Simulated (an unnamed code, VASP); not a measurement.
Zn2CdS3: VASP beside the unnamed code

```
CELL_PARAMETERS angstrom
-1.97218 1.97218 8.47790
1.97218 -1.97218 8.47790
1.97218 1.97218 -8.47790
ATOMIC_POSITIONS crystal
Zn 0.42202 0.92202 0.50000
Zn 0.07798 0.57798 0.50000
Cd 0.75000 0.25000 0.50000
S 0.65538 0.65538 0.00000
S 0.34462 0.34462 0.00000
S 0.00000 0.00000 0.00000
```

Alike in both runs: task single point; functional PBE; k mesh 10 × 10 × 10; occupations gaussian, width 0.02 eV; no spin polarisation.

|  | VASP | unnamed code |
| --- | --- | --- |
| version | VASP 6.6.1 | unnamed code |
| potentials or method | VASP PAW PBE potentials, release 64 (Zn, Cd, S) | scalar-relativistic, plane waves, PAW |
| plane-wave cutoff (eV) | 520 | 420 |
| valence electrons in the cell | 54 | 62 |

|  | VASP | unnamed code | unnamed code less VASP |
| --- | --- | --- | --- |
| gap on the k mesh at the Fermi level (eV) | 1.54 | 1.54 | -0.005 |
| least direct gap on the mesh (eV) | 1.54 | 1.54 | -0.005 |
| pressure (GPa) | 0.2 | 0.0 | -0.22 |
| rms of the force components (eV/Å) | 0.008 | 0.001 | -0.0064 |

Atom by atom the forces differ by 0.008 eV/Å (rms over components). VASP's potentials hold 54 valence electrons a cell and the unnamed code's 62, so a difference there can come from the potentials and not from the codes.

Time and hardware:

|  | VASP | unnamed code |
| --- | --- | --- |
| wall time | not given | 5.7 min |
| run on | 1 core | 1 thread |
| processor | AMD EPYC 7R13 (Zen 3) | Arm Neoverse V2 |
| launch command | `mpirun -np 1 vasp_std > vasp.out` | `dft run input.yaml --threads 1 --pin off --max-ram 2560MiB --backend cpu --events-out ev --progress --plain --runs-dir out` |

Each time is that of a single run on a host shared with other jobs, which can slow it. A time includes anything else that the run computed. The unnamed code was a development build. These times show the scale of the cost.
